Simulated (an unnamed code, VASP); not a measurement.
One calculation of WSe, two programs

The input POSCAR:

```
WSe
1.0
    0.0000000000      2.8530058079      2.8530058079
    2.8530058079      0.0000000000      2.8530058079
    2.8530058079      2.8530058079      0.0000000000
W Se
1 1
Direct
    0.0000000000      0.0000000000      0.0000000000
    0.5000000000      0.5000000000      0.5000000000
```

Contents of INCAR.step1:

```
SYSTEM = WSe
PREC = Accurate ; ENCUT = 550
ISMEAR = 0 ; SIGMA = 0.1
LREAL = .FALSE. ; LASPH = .TRUE.
NELM = 200 ; ISPIN = 2
MAGMOM = 0.5 0 ; LMAXMIX = 4
LDAU = .TRUE. ; LDAUTYPE = 2
LDAUL = 2 -1 ; LDAUU = 6.2 0
LDAUJ = 0 0 ; NBANDS = 21
GGA = PE ; ALGO = Normal
EDIFF = 1E-5 ; LWAVE = .TRUE.
LCHARG = .FALSE. ; GGA_COMPAT = .FALSE.
```

INCAR.step2

```
SYSTEM = WSe
PREC = Accurate ; ENCUT = 550
EDIFF = 1E-6 ; ISMEAR = 0
SIGMA = 0.1 ; LREAL = .FALSE.
LASPH = .TRUE. ; NELM = 200
ALGO = Normal ; ISIF = 2
LWAVE = .FALSE. ; LCHARG = .TRUE.
ISPIN = 2 ; MAGMOM = 0.5 0
LORBIT = 11 ; LMAXMIX = 4
LDAU = .TRUE. ; LDAUTYPE = 2
LDAUL = 2 -1 ; LDAUU = 6.2 0
LDAUJ = 0 0 ; LDAUPRINT = 1
METAGGA = R2SCAN ; LMIXTAU = .TRUE.
LELF = .TRUE. ; LVHAR = .TRUE.
NBANDS = 21 ; ISTART = 1
GGA_COMPAT = .FALSE.
```

File KPOINTS:

```
Automatic mesh
0
G
  12 12 12
  0 0 0
```

Input for the unnamed code:

```yaml
crystal:
  lattice:
    - [0.0, 2.8530058079, 2.8530058079]
    - [2.8530058079, 0.0, 2.8530058079]
    - [2.8530058079, 2.8530058079, 0.0]
  atoms:
    - { symbol: W, position: [0.0, 0.0, 0.0], spin: 0.5 }
    - { symbol: Se, position: [0.5, 0.5, 0.5] }
basis:
  ecutwfc: 500
kpoints:
  mp_grid: { grid: [12, 12, 12] }
hamiltonian:
  xc: r2scan
  hubbard: { sites: [{ species: W, l: d, u_eff: 6.2 }] }
scf:
  occupations: { method: gaussian, width: 0.1 }
output:
  forces: true
  stress: true
  eigenvalues: true
  populations: true
magnetization:
  spin_polarized: true
```

Alike in both runs: task single point; functional r2SCAN; k mesh 12 × 12 × 12; occupations gaussian, width 0.1 eV; collinear spin; Hubbard terms W d U = 6.2 eV.

|  | VASP | unnamed code |
| --- | --- | --- |
| version | VASP 6.6.1 | unnamed code |
| potentials or method | VASP PAW PBE potentials, release 64 (W_sv, Se) | scalar-relativistic, plane waves, PAW |
| plane-wave cutoff (eV) | 550 | 500 |
| valence electrons in the cell | 20 | 30 |

|  | VASP | unnamed code | unnamed code less VASP |
| --- | --- | --- | --- |
| gap on the k mesh at the Fermi level (eV) | none | none | - |
| pressure (GPa) | -1.8 | 0.0 | +1.76 |
| net moment per atom (μB) | 1.99 | 2.00 | +0.005 |
| size of the moment on the site where the two differ most (μB) | 0.08 | 0.25 | +0.164 |

VASP's potentials were made for PBE, not for r2SCAN. Site moments also hang on the region over which each program counts them. The programs project onto different local orbitals, so the same U acts differently, and such runs can settle in different states. A gap of «none» marks a metal or a gap that the smearing closes. VASP's potentials hold 20 valence electrons a cell and the unnamed code's 30, so a difference there can come from the potentials and not from the codes. The unnamed code's warnings: filled band counts differ across k points, stability check not made.

Spin-orbit coupling is off throughout.

Run times:

|  | unnamed code | VASP |
| --- | --- | --- |
| wall time | 102 s | not given |
| run on | 1 thread | 1 core |
| processor | virtual AMD Turin (Zen 5) | virtual AMD Turin |
| launch command | `dft run input.yaml --threads 1 --pin off --max-ram 2560MiB --backend cpu --events-out ev --progress --plain --runs-dir out` | `mpirun -np 1 vasp_std > vasp.out` |

Each run was timed once on a host shared with other jobs, which can slow it. A time includes anything else that the run computed. The unnamed code was a development build. These times show the scale of the cost.
